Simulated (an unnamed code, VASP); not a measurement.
# PbO2 in VASP and in the unnamed code

```
Pb O
1.0
     0.00000    2.70199    2.70199
     2.70199    0.00000    2.70199
     2.70199    2.70199    0.00000
Pb O
1 2
Direct
  0.00000 0.00000 0.00000
  0.75000 0.75000 0.75000
  0.25000 0.25000 0.25000
```

Alike in both runs: task relaxation of cell and atoms; functional PBEsol; k mesh 9 × 9 × 9; occupations fermi-dirac, width 0.05 eV; no spin polarisation.

```csv
,VASP,unnamed code
version,VASP 6.6.1,unnamed code
potentials or method,"VASP PAW PBE potentials, release 64 (Pb_d, O), cutoff 600 eV","all-electron LAPW, scalar-relativistic"
```

```csv
,VASP,unnamed code,unnamed code less VASP
relaxed volume (Å³/atom),12.64,12.63,-0.010
relaxed length of the cell vector where the two differ most in proportion (Å),3.771,3.770,-0.0010
```

VASP's potentials were made for PBE, not for PBEsol. The unnamed code ran all-electron here, and VASP with PAW potentials.

Neither program's run includes spin-orbit coupling.

How long it took:

|  | VASP | unnamed code |
| --- | --- | --- |
| wall time | not given | 20 s |
| run on | 1 core | 2 threads |
| processor | Intel Xeon 6975P-C (Granite Rapids) | Arm Neoverse V2 |
| launch command | `mpirun -np 1 vasp_std > vasp.out` | `dft run input.yaml --threads 2 --pin off --max-ram 8192MiB --backend cpu --events-out ev --progress --plain --runs-dir out` |

Each run was timed once on a host shared with other jobs, which can slow it. The unnamed code's time covers its whole relaxation, of 5 steps. The unnamed code was a development build.
